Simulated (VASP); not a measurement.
# In2GaAs3 (R-3m) in VASP: a series of runs, part 2 of 2

VASP 6.6.1. The steps go on from the part before.

## 4. Relaxation of cell and atoms, PBE

This run uses another cell than the first one, of 26.95 Å³/atom.

Contents of INCAR:

```
PREC     = Accurate       # precision mode
ENCUT    = 500            # plane-wave cutoff, eV
EDIFF    = 1E-7           # SCF threshold, eV
ISMEAR   = 0              # smearing method
SIGMA    = 0.1            # smearing width, eV
LREAL    = False          # projectors in reciprocal space
LASPH    = True           # aspherical terms in the spheres
NELM     = 120            # most SCF steps
ALGO     = Normal         # electronic algorithm
ISIF     = 3              # what is computed and relaxed
LWAVE    = False          # write WAVECAR
LCHARG   = False          # write CHGCAR
GGA      = PE             # functional
IBRION   = 2              # ionic algorithm
NSW      = 90             # ionic steps
EDIFFG   = -0.04          # ionic threshold
GGA_COMPAT= False        
NELMIN   = 4
```

Contents of KPOINTS:

```
regular mesh
0
Gamma
  3 3 3
```

Contents of POSCAR:

```
In2GaAs3
1.0
    3.4713804900      2.0042024600      3.8740047200
   -3.4713804900      2.0042024600      3.8740047200
    0.0000000000     -4.0084049200      3.8740047200
In Ga As
2 1 3
Direct
    0.7095496300      0.7095496300      0.7095496300
    0.2904503700      0.2904503700      0.2904503700
    0.0000000000      0.0000000000      0.0000000000
    0.5000000000      0.5000000000      0.0000000000
    0.0000000000      0.5000000000      0.5000000000
    0.5000000000      0.0000000000      0.5000000000
```

Potentials or basis: VASP PAW PBE potentials, release 64 (In_d, Ga_d, As).

The run is started by

```sh
cat potpaw_PBE.64/In_d/POTCAR potpaw_PBE.64/Ga_d/POTCAR potpaw_PBE.64/As/POTCAR > POTCAR
mpirun -np 1 vasp_std > vasp.out
```

OUTCAR:

```text
PREC = Accurate
   ENCUT = 500
   EDIFF = 1E-7
   ISMEAR = 0
   LREAL = False
   LASPH = True
   NELM = 120
   ISIF = 3
   GGA = PE
   IBRION = 2
   NSW = 90
   EDIFFG = -0.04
   NELMIN = 4

 ion  position               nearest neighbor table
   1  0.710  0.710  0.710-   4 2.07   5 2.07   6 2.07   3 3.38
   2  0.290  0.290  0.290-   4 2.07   5 2.07   6 2.07   3 3.38
   3  0.000  0.000  0.000-   1 3.38   2 3.38
   4  0.500  0.500  0.000-   1 2.07   2 2.07
   5  0.000  0.500  0.500-   1 2.07   2 2.07
   6  0.500  0.000  0.500-   1 2.07   2 2.07

  LATTYP: Found a trigonal (rhomboedric) cell.
 ALAT       =     5.5745154568
 COS(alpha) =     0.2244314597

  Lattice vectors:

 A1 = (   3.4713804900,   2.0042024600,   3.8740047200)
 A2 = (  -3.4713804900,   2.0042024600,   3.8740047200)
 A3 = (   0.0000000000,  -4.0084049200,   3.8740047200)

Analysis of symmetry for initial positions (statically):
=====================================================================
 Subroutine PRICEL returns:
 Original cell was already a primitive cell.

 Routine SETGRP: Setting up the symmetry group for a
 trigonal (rhombohedral) supercell.

 Subroutine GETGRP returns: Found 12 space group operations
 (whereof 12 operations were pure point group operations)
 out of a pool of 12 trial point group operations.

The static configuration has the point symmetry D_3d.

[... 189 lines left out ...]
--------------------------------------- Ionic step        2  -------------------------------------------

 number of electron      53.9999948 magnetization

 E-fermi :  -0.9239     XC(G=0):  -5.9562

 val. band max:       -0.9806717766   @ k =  -0.3333   0.3333   0.0000
 cond. band min:      -0.9074400774   @ k =  -0.3333   0.3333   0.3333
 fundamental gap:      0.0732316992
 Fermi energy:        -0.9239241284

 k-point     1 :       0.0000    0.0000    0.0000
  band No.  band energies     occupation
      1     -16.7545      2.00000
      2     -16.7545      2.00000
      3     -16.6702      2.00000
      4     -16.6702      2.00000
      5     -16.6445      2.00000
      6     -15.1097      2.00000
[... 272 lines left out ...]
  FREE ENERGIE OF THE ION-ELECTRON SYSTEM (eV)
  ---------------------------------------------------
  free  energy   TOTEN  =       -16.3852324702 eV

  energy  without entropy=      -16.3387252254  energy(sigma->0) =      -16.36197885

[... ionic steps 4 to 23 ...]

--------------------------------------- Ionic step       24  -------------------------------------------

 number of electron      53.9999986 magnetization

------------------------ aborting loop because EDIFF is reached ----------------------------------------
[... 75 lines left out ...]
--------------------------------------- Ionic step       26  -------------------------------------------

 number of electron      53.9999989 magnetization

 Free energy of the ion-electron system (eV)
  ---------------------------------------------------
  ext. energy  EPLUGINS =         0.00000000
  ---------------------------------------------------
  free energy    TOTEN  =       -17.44401057 eV

  energy without entropy =      -17.40472022  energy(sigma->0) =      -17.42436539

 E-fermi :   2.3962     XC(G=0):  -8.2625

 val. band max:        2.3746540315   @ k =   0.3333   0.0000   0.0000
 cond. band min:       2.4301427193   @ k =   0.3333   0.3333   0.3333
 fundamental gap:      0.0554886878
 Fermi energy:         2.3962244097

 k-point     1 :       0.0000    0.0000    0.0000
  band No.  band energies     occupation
      1     -13.0144      2.00000
      2     -12.9301      2.00000
      3     -12.9301      2.00000
      4     -12.8878      2.00000
      5     -12.8878      2.00000
      6     -12.3226      2.00000
[... 232 lines left out ...]
  FREE ENERGIE OF THE ION-ELECTRON SYSTEM (eV)
  ---------------------------------------------------
  free  energy   TOTEN  =       -17.4440105681 eV

  energy  without entropy=      -17.4047202209  energy(sigma->0) =      -17.42436539

 reached required accuracy - stopping structural energy minimisation
```

Run time: 27 min. Hardware: 1 thread of Intel Xeon 8259CL, shared host; peak memory 0.28 GiB.

Results:

```
Free energy                           : -17.4440 eV
Relaxed volume                        : 33.56 Å³/atom
Relaxed cell                          : a = 5.953 Å, b = 5.953 Å, c = 5.953 Å, α = 99.44°, β = 99.44°, γ = 99.44°
Space group after relaxing (to 0.1 Å) : R-3m (No. 166)
Energy gained by relaxing             : 1922.2 meV/atom
Ionic steps                           : 26
Pressure after relaxing               : 0.0 GPa
Largest force after relaxing          : 0.015 eV/Å
Band gap on the k mesh                : zero (bands 27 and 28 overlap by 0.36 eV)
```

Forces on the atoms (eV/Å):
```
In   0.000  0.000  0.015
In   0.000  0.000 -0.015
Ga   0.000  0.000  0.000
As   0.000  0.000  0.000
As   0.000  0.000  0.000
As   0.000  0.000  0.000
```

Step by step:
```tsv
step	energy change (eV)	largest force (eV/Å)	pressure (GPa)	volume (Å³)
1	0.0000	6.8071	42.20	161.72
2	-7.6152	0.5615	-4.29	376.54
3	-10.4745	0.5981	-0.83	252.64
4	-10.4724	0.6524	-0.60	250.61
5	-10.5852	0.6549	-0.60	244.31
6	-10.9304	0.5024	-0.35	225.53
7	-10.3097	3.0081	5.20	188.47
8	-11.0191	0.3927	0.01	218.99
9	-11.0789	0.4908	1.46	203.68
10	-11.1064	0.0329	0.61	210.63
11	-11.1105	0.0664	0.77	209.04
12	-11.1168	0.6827	-0.41	215.38
13	-11.1356	0.3972	0.08	212.44
14	-11.1604	0.3590	-0.24	214.48
15	-11.2059	0.2317	-1.09	220.62
16	-11.2110	0.1784	-1.43	223.35
17	-11.2177	0.1695	-1.44	223.19
18	-11.2375	0.1467	-1.44	222.71
19	-11.2762	0.1091	-1.45	221.71
20	-11.3503	0.0648	-1.51	219.57
21	-11.4609	0.0316	-1.60	214.74
22	-11.5141	0.0432	-0.75	207.61
23	-11.5272	0.0519	-0.02	202.56
24	-11.5273	0.0527	0.03	202.22
25	-11.5305	0.0403	0.03	201.92
26	-11.5333	0.0153	0.03	201.34
```

Final structure:
```
CELL_PARAMETERS angstrom
4.54179 2.62220 2.81768
-4.54179 2.62220 2.81768
0.00000 -5.24441 2.81768
ATOMIC_POSITIONS crystal
In 0.67935 0.67935 0.67935
In 0.32065 0.32065 0.32065
Ga 0.00000 0.00000 0.00000
As 0.50000 0.50000 0.00000
As 0.00000 0.50000 0.50000
As 0.50000 0.00000 0.50000
```

Caveat: the k points lie up to 0.36 Å⁻¹ apart in the final cell; the volume moved by over 15 % at a fixed basis, so the end points are rough; semilocal functionals underestimate gaps, and a narrow one can read as zero; spin-orbit coupling is left out, which moves the levels of the heavy elements.

## 5. Summary

| task | cell | gap on the mesh (eV) | pressure (GPa) | largest force (eV/Å) |
| --- | --- | --- | --- | --- |
| single point | a = 6.438 Å, angles 53.2°, 6 atoms, atomic positions A | 0.04 | 0.1 | 0.02 |
| single point | a = 5.575 Å, angles 77.0°, 6 atoms, atomic positions B | none | 42.2 | 6.81 |
| relaxation of cell and atoms | relaxed from a = 5.575 Å, angles 77.0°, 6 atoms, atomic positions B | none | 0.0 | 0.02 |

Alike in all rows: level PBE; potentials or basis VASP PAW PBE potentials, release 64 (In_d, Ga_d, As); no spin polarisation; k mesh 3 × 3 × 3; cutoff (eV) 500; smearing gaussian 0.1 eV.

Caveats: all runs use coarse meshes; semilocal functionals underestimate gaps, and a narrow one can read as zero; spin-orbit coupling is left out, which moves the levels of the heavy elements; forces of over 1 eV/Å act on the atoms, so gaps and moduli don't describe the material at rest (at least some runs); the volume moved by over 15 % at a fixed basis, so the end points are rough (at least some runs).

Absolute energies hang on the potentials; compare differences alone.

The gap in the log of VASP goes by the Fermi energy; the results here count the filled bands.